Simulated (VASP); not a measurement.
# InO in VASP: single point with PBE+D3(BJ)

Aim: the single point of InO with PBE+D3(BJ).

Program: VASP 6.6.1. These are calculated values, not measurements. Logs are shortened: lines on timing, memory, paths and dates and some standing lists are left out, and cuts for length are marked.

## (1) The cell of the first run

The cell holds a slab with vacuum, 8 atoms: a = 3.430 Å, b = 5.941 Å, c = 15.852 Å, α = 90.00°, β = 90.00°, γ = 90.00°.

## (2) Single point, PBE+D3(BJ)

INCAR

```
PREC = Accurate ; ENCUT = 520
EDIFF = 1E-6 ; ISMEAR = 0
SIGMA = 0.05 ; LREAL = False
LASPH = True ; NELM = 60
ALGO = Normal ; ISIF = 2
LWAVE = False ; LCHARG = True
GGA = PE ; IVDW = 12
LELF = True ; LVHAR = True
NBANDS = 48
```

KPOINTS

```
Automatic mesh
0
Gamma
  8 4 2
```

POSCAR

```
InO
1.0
    3.4297831875      0.0000000000      0.0000000000
    0.0000000000      5.9405587397      0.0000000000
    0.0000000000      0.0000000000     15.8520222481
In O
4 4
Direct
    0.5000000000      0.1666666667      0.5895266170
    0.0000000000      0.6666666667      0.5895266170
    0.5000000000      0.1666666667      0.4104733830
    0.0000000000      0.6666666667      0.4104733830
    0.5000000000      0.5000000000      0.6398766428
    0.0000000000      0.0000000000      0.6398766428
    0.5000000000      0.5000000000      0.3601233572
    0.0000000000      0.0000000000      0.3601233572
```

Potentials or basis: VASP PAW PBE potentials, release 64 (In_d, O).

Run with:

```
$ cat potpaw_PBE.64/In_d/POTCAR potpaw_PBE.64/O/POTCAR > POTCAR
$ mpirun -np 1 vasp_std > vasp.out
```

OUTCAR:

```text
PREC = Accurate
   ENCUT = 520
   EDIFF = 1E-6
   ISMEAR = 0
   LREAL = False
   LASPH = True
   NELM = 60
   ISIF = 2
   GGA = PE
   IVDW = 12
 IVDW          = 12

 ion  position               nearest neighbor table
   1  0.500  0.167  0.590-   5 2.13   6 2.13   6 2.13   3 2.84   2 3.43   2 3.43   2 3.43   2 3.43

   2  0.000  0.667  0.590-   6 2.13   5 2.13   5 2.13   4 2.84   1 3.43   1 3.43   1 3.43   1 3.43

   3  0.500  0.167  0.410-   7 2.13   8 2.13   8 2.13   1 2.84   4 3.43   4 3.43   4 3.43   4 3.43

   4  0.000  0.667  0.410-   8 2.13   7 2.13   7 2.13   2 2.84   3 3.43   3 3.43   3 3.43   3 3.43

   5  0.500  0.500  0.640-   1 2.13   2 2.13   2 2.13
   6  0.000  0.000  0.640-   2 2.13   1 2.13   1 2.13
   7  0.500  0.500  0.360-   3 2.13   4 2.13   4 2.13
   8  0.000  0.000  0.360-   4 2.13   3 2.13   3 2.13

  LATTYP: Found a simple orthorhombic cell.
 ALAT       =     3.4297831875
 B/A-ratio  =     1.7320508076
 C/A-ratio  =     4.6218729819

  Lattice vectors:

 A1 = (   3.4297831875,   0.0000000000,   0.0000000000)
 A2 = (   0.0000000000,   5.9405587397,   0.0000000000)
 A3 = (   0.0000000000,   0.0000000000,  15.8520222481)

Analysis of symmetry for initial positions (statically):
=====================================================================
 Subroutine PRICEL returns following result:

  LATTYP: Found a hexagonal cell.
 ALAT       =     3.4297831875
 C/A-ratio  =     4.6218729819

  Lattice vectors:

 A1 = (  -3.4297831875,   0.0000000000,   0.0000000000)
 A2 = (   1.7148915938,  -2.9702793699,   0.0000000000)
 A3 = (   0.0000000000,   0.0000000000,  15.8520222481)

   2 primitive cells build up your supercell.

 Routine SETGRP: Setting up the symmetry group for a
 simple orthorhombic supercell.

 Subroutine GETGRP returns: Found  4 space group operations
 (whereof  4 operations were pure point group operations)
 out of a pool of  8 trial point group operations.

The static configuration has the point symmetry C_2v.

Analysis of symmetry for dynamics (positions and initial velocities):
=====================================================================
 Subroutine PRICEL returns following result:

  LATTYP: Found a hexagonal cell.
 ALAT       =     3.4297831875
 C/A-ratio  =     4.6218729819

  Lattice vectors:

 A1 = (  -3.4297831875,   0.0000000000,   0.0000000000)
 A2 = (   1.7148915938,  -2.9702793699,   0.0000000000)
 A3 = (   0.0000000000,   0.0000000000,  15.8520222481)

   2 primitive cells build up your supercell.

 Routine SETGRP: Setting up the symmetry group for a
 simple orthorhombic supercell.

 Subroutine GETGRP returns: Found  4 space group operations
 (whereof  4 operations were pure point group operations)
 out of a pool of  8 trial point group operations.

The dynamic configuration has the point symmetry C_2v.

 Subroutine INISYM returns: Found  4 space group operations
 (whereof  4 operations are pure point group operations),
 and found     2 'primitive' translations

----------------------------------------------------------------------------------------

                                     Primitive cell

  volume of cell :     161.4911

  direct lattice vectors                    reciprocal lattice vectors
    -3.429783187  0.000000000  0.000000000    -0.291563619 -0.168334334  0.000000000
     1.714891594 -2.970279370  0.000000000     0.000000000 -0.336668668  0.000000000
     0.000000000  0.000000000 15.852022248     0.000000000  0.000000000  0.063083434

  length of vectors
     3.429783187  3.429783188 15.852022248     0.336668668  0.336668668  0.063083434

  position of ions in fractional coordinates (direct lattice)
     0.333333333  0.666666667  0.589526617
     0.333333333  0.666666667  0.410473383
     1.000000000  0.000000000  0.639876643
     1.000000000  0.000000000  0.360123357

  ion indices of the primitive-cell ions
   primitive index   ion index
                 1           1
                 2           3
                 3           5
                 4           7

----------------------------------------------------------------------------------------

 KPOINTS: Automatic mesh

Automatic generation of k-mesh.
 Grid dimensions read from file:
 generate k-points for:    8    4    2

 Generating k-lattice:

  Cartesian coordinates                     Fractional coordinates (reciprocal lattice)
     0.036445452  0.000000000  0.000000000     0.125000000  0.000000000  0.000000000
     0.000000000  0.042083584  0.000000000     0.000000000  0.250000000  0.000000000
     0.000000000  0.000000000  0.031541717     0.000000000  0.000000000  0.500000000

  Length of vectors
     0.036445452  0.042083584  0.031541717

  Shift w.r.t. Gamma in fractional coordinates (k-lattice)
     0.000000000  0.000000000  0.000000000

 Subroutine IBZKPT returns following result:
 ===========================================

 Found     30 irreducible k-points:

 Following reciprocal coordinates:
            Coordinates               Weight
  0.000000  0.000000  0.000000      1.000000
  0.125000  0.000000  0.000000      2.000000
  0.250000  0.000000  0.000000      2.000000
  0.375000  0.000000  0.000000      2.000000
  0.500000  0.000000  0.000000      1.000000
  0.000000  0.250000  0.000000      2.000000
[... 16 lines left out ...]
  0.250000  0.250000  0.500000      4.000000
  0.375000  0.250000  0.500000      4.000000
 [... further k-points ...]
   k-points           NKPTS =     30   k-points in BZ     NKDIM =     30   number of bands    NBANDS=     48
   number of dos      NEDOS =    301   number of ions     NIONS =      8
   total plane-waves  NPLWV = 161280
   dimension x,y,z NGX =    28 NGY =   48 NGZ =  120
   dimension x,y,z NGXF=    56 NGYF=   96 NGZF=  240
   ions per type =               4   4
   NGX,Y,Z   is equivalent  to a cutoff of  13.57, 13.43, 12.58 a.u.
   NGXF,Y,Z  is equivalent  to a cutoff of  27.14, 26.87, 25.17 a.u.
 SYSTEM =  unknown system
   PREC   = accura    normal or accurate (medium, high low for compatibility)
   ISTART =      0    job   : 0-new  1-cont  2-samecut
   ICHARG =      2    charge: 1-file 2-atom 10-const
   ISPIN  =      1    spin polarized calculation?
   LNONCOLLINEAR =      F non collinear calculations
   LSORBIT =      F    spin-orbit coupling
   LASPH  =      T    aspherical Exc in radial PAW
   ENCUT  =  520.0 eV  38.22 Ry    6.18 a.u.   6.38 11.05 29.47*2*pi/ulx,y,z
   NELM   =     60;   NELMIN=  2; NELMDL= -5     # of ELM steps
   EDIFF  = 0.1E-05   stopping-criterion for ELM
   LREAL  =      F    real-space projection
   EDIFFG = 0.1E-04   stopping-criterion for IOM
   NSW    =      0    number of steps for IOM
   IBRION =     -1    ionic relax: 0-MD 1-quasi-New 2-CG
   NFREE  =      0    steps in history (QN), initial steepest desc. (CG)
   ISIF   =      2    stress and relaxation
   ISYM   =      2    0-nonsym 1-usesym 2-fastsym
   POTIM  = 0.5000    time-step for ionic-motion
   TEBEG  =    0.0;   TEEND  =   0.0 temperature during run
   PSTRESS=    0.0 pullay stress
   NELECT =      76.0000    total number of electrons
   NUPDOWN=      -1.0000    fix difference up-down
   EMIN   =  10.00;   EMAX   =-10.00  energy-range for DOS
   EFERMI =   0.00;   METHOD = LEGACY
   ISMEAR =     0;   SIGMA  =   0.05  broadening in eV -4-tet -1-fermi 0-gaus
   EFERMI_NEDOS =   21; number of points for ismear=-14 and -15
   IALGO  =     38    algorithm
   IMIX   =      4    mixing-type and parameters
     AMIX     =   0.40;   BMIX     =  1.00
     AMIX_MAG =   1.60;   BMIX_MAG =  1.00
  volume/ion in A,a.u.               =      40.37       272.45
  Fermi-wavevector in a.u.,A,eV,Ry     =   1.010694  1.909935 13.898392  1.021503
  Thomas-Fermi vector in A             =   2.143699
   LORBIT       =      0    0 simple, 1 ext, 2 COOP (PROOUT), +10 PAW based schemes
   GGA     = PE    functional components
   LHFCALC =     F    Hartree Fock is set to
   AEXX    =    0.0000 exact exchange contribution
   IVDW    =    12    specifies the selected vdW correction
   LEPSILON=     F    determine dielectric tensor
   LRPA    =     F    only Hartree local field effects (RPA)
 non-spin polarized calculation
 Gauss-broadening in eV      SIGMA  =   0.05
  energy-cutoff  :      520.00
  volume of cell :      322.98
 maximum number of plane-waves:      8748
 NGX is ok and might be reduce to    28
   NGX = 13   NGY = 23   NGZ = 59

 number of electron      75.9999977 magnetization

 Free energy of the ion-electron system (eV)
  ---------------------------------------------------
  ext. energy  EPLUGINS =         0.00000000
  ---------------------------------------------------
  free energy    TOTEN  =       -38.83570516 eV

  energy without entropy =      -38.83570516  energy(sigma->0) =      -38.83570516

 E-fermi :  -1.3813     XC(G=0):  -4.9199

 val. band max:       -1.6054806952   @ k =   0.3750   0.0000   0.0000
 cond. band min:      -1.1684625263   @ k =   0.0000   0.0000   0.5000
 fundamental gap:      0.4370181689
 Fermi energy:        -1.3813476508

 k-point     1 :       0.0000    0.0000    0.0000
  band No.  band energies     occupation
      1     -19.3169      2.00000
      2     -19.2961      2.00000
      3     -19.2031      2.00000
      4     -19.1933      2.00000
      5     -15.1464      2.00000
      6     -15.1382      2.00000
[... 40 lines left out ...]
     47       6.5613      0.00000
     48       6.6215      0.00000

 k-point     2 :       0.1250    0.0000    0.0000
  band No.  band energies     occupation
      1     -19.2996      2.00000
      2     -19.2808      2.00000
      3     -19.1993      2.00000
      4     -19.1900      2.00000
      5     -15.1776      2.00000
      6     -15.1281      2.00000
[... 1114 lines left out ...]
 k-point    24 :       0.3750    0.2500    0.5000
  band No.  band energies     occupation
      1     -19.2187      2.00000
      2     -19.2080      2.00000
      3     -19.1962      2.00000
      4     -19.1874      2.00000
      5     -15.1506      2.00000
      6     -15.1118      2.00000
[... 40 lines left out ...]
     47       5.6376      0.00000
     48       6.1791      0.00000

 [... further k-points ...]

------------------------ aborting loop because EDIFF is reached ----------------------------------------

 Edisp (eV)   -1.15316

 E8    (eV) :    -0.5393

  FORCE on cell =-STRESS in cart. coord.  units (eV):
  Direction    XX          YY          ZZ          XY          YZ          ZX
  --------------------------------------------------------------------------------------
  -------------------------------------------------------------------------------------
  Total       0.29240     0.29306    -0.02670     0.00000     0.00000     0.00000
  in kB       1.45047     1.45375    -0.13243     0.00000     0.00000     0.00000
  external pressure =        0.92 kB  Pullay stress =        0.00 kB

 VOLUME and BASIS-vectors are now :
 -----------------------------------------------------------------------------
  energy-cutoff  :      520.00
  volume of cell :      322.98
      direct lattice vectors                 reciprocal lattice vectors
     3.429783187  0.000000000  0.000000000     0.291563619  0.000000000  0.000000000
     0.000000000  5.940558740  0.000000000     0.000000000  0.168334334  0.000000000
     0.000000000  0.000000000 15.852022248     0.000000000  0.000000000  0.063083434

 POSITION                                       TOTAL-FORCE (eV/Angst)
 -----------------------------------------------------------------------------------
      1.71489      0.99009      9.34519         0.000000      0.000108     -0.031819
      0.00000      3.96037      9.34519        -0.000000      0.000108     -0.031819
      1.71489      0.99009      6.50683         0.000000      0.000108      0.031819
      0.00000      3.96037      6.50683        -0.000000      0.000108      0.031819
      1.71489      2.97028     10.14334        -0.000000     -0.000108      0.035025
      0.00000      0.00000     10.14334        -0.000000     -0.000108      0.035025
      1.71489      2.97028      5.70868        -0.000000     -0.000108     -0.035025
      0.00000      0.00000      5.70868        -0.000000     -0.000108     -0.035025
 -----------------------------------------------------------------------------------
    total drift:                                0.000000      0.000076      0.000000

  FREE ENERGIE OF THE ION-ELECTRON SYSTEM (eV)
  ---------------------------------------------------
  free  energy   TOTEN  =       -39.9888657950 eV

  energy  without entropy=      -39.9888657950  energy(sigma->0) =      -39.98886580
```

Wall time 15 min (1 thread of Intel Xeon 8481C, shared host); peak memory 0.62 GiB.

What came out:

```yaml
Free_energy: -39.9889 eV
Largest_force: 0.035 eV/Å
Band_gap_on_the_k_mesh: 0.44 eV
Dispersion_energy_per_atom: -0.144 eV
```

Forces on the atoms (eV/Å):
```
In   0.000  0.000 -0.032
In   0.000  0.000 -0.032
In   0.000  0.000  0.032
In   0.000  0.000  0.032
O    0.000  0.000  0.035
O    0.000  0.000  0.035
O    0.000  0.000 -0.035
O    0.000  0.000 -0.035
```

Levels at points of the mesh, in eV from the valence-band top:
```
           k point  band 35  band 36  band 37  band 38  band 39  band 40  band 41  band 42
(0.00, 0.00, 0.00)    -1.65    -1.65    -0.72    -0.23     0.44     2.32     3.36     4.28
(0.50, 0.00, 0.00)    -1.90    -1.90    -0.10    -0.10     3.58     3.58     4.31     4.31
(0.00, 0.50, 0.00)    -2.07    -2.07    -0.31    -0.31     2.30     2.30     4.43     4.43
(0.50, 0.50, 0.00)    -1.97    -1.97    -0.23    -0.23     2.32     2.32     4.28     4.28
(0.00, 0.00, 0.50)    -1.65    -1.65    -0.72    -0.23     0.44     2.32     3.36     4.28
(0.50, 0.00, 0.50)    -1.90    -1.90    -0.10    -0.10     3.58     3.58     4.31     4.31
(0.00, 0.50, 0.50)    -2.07    -2.07    -0.31    -0.31     2.30     2.30     4.43     4.43
(0.50, 0.50, 0.50)    -1.97    -1.97    -0.23    -0.23     2.32     2.32     4.28     4.28
```

Caveat: there is no dipole correction, which matters where the two faces differ; spin-orbit coupling is left out, which moves the levels of the heavy elements.
